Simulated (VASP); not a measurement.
Set up this calculation in VASP 6.6.1, as the native input.

```
Task                   : single point
Functional             : PBE
Dispersion             : D3(BJ)
Potentials or basis    : VASP PAW PBE potentials, release 64 (C)
Cutoff                 : 520 eV
k mesh                 : 15 × 15 × 1
Occupations            : gaussian, width 0.1 eV
Spin                   : no spin polarisation
Dipole correction      : yes
Further INCAR settings : ALGO = Normal; EDIFF = 1e-06; NBANDS = 16; NELMDL = -8
```

The structure of C lies in POSCAR:

```
C
1.0
    2.4657005876      0.0000000000      0.0000000000
   -1.2328502938      2.1353593470      0.0000000000
    0.0000000000      0.0000000000     17.5000000000
C
4
Direct
    0.3333333333      0.6666666667      0.2571428571
    0.6666666667      0.3333333333      0.2571428571
    0.8333333333      0.1666666667      0.4805714286
    0.5000000000      0.5000000000      0.4805714286
```

This cell differs from its parent crystal: layers slid over each other.

One way to write it, as run:

INCAR

```
SYSTEM = C
ALGO = Normal
DIPOL = 0.5 0.5 0.369
EDIFF = 1E-6
ENCUT = 520
GGA = PE
GGA_COMPAT = .False.
IDIPOL = 3
ISIF = 2
ISMEAR = 0
IVDW = 12
LASPH = .True.
LCHARG = .True.
LDIPOL = .True.
LELF = .True.
LREAL = .False.
LVACPOTAV = .True.
LVHAR = .True.
LWAVE = .False.
NBANDS = 16
NELM = 120
NELMDL = -8
PREC = Accurate
SIGMA = 0.1
```

KPOINTS

```
k-points
0
Gamma
  15 15 1
  0 0 0
```

Potentials or basis: VASP PAW PBE potentials, release 64 (C).

The run is started by

```sh
$ cat potpaw_PBE.64/C/POTCAR > POTCAR
$ mpirun -np 1 vasp_std > vasp.out
```

Results of the run:

```
Largest force              : 0.027 eV/Å
Dispersion energy per atom : -0.108 eV
```

Caveat: the cell differs from its parent crystal (layers slid over each other).

Run time: 110 s on 1 thread of Intel Xeon 8481C (shared host), peak memory 0.24 GiB.
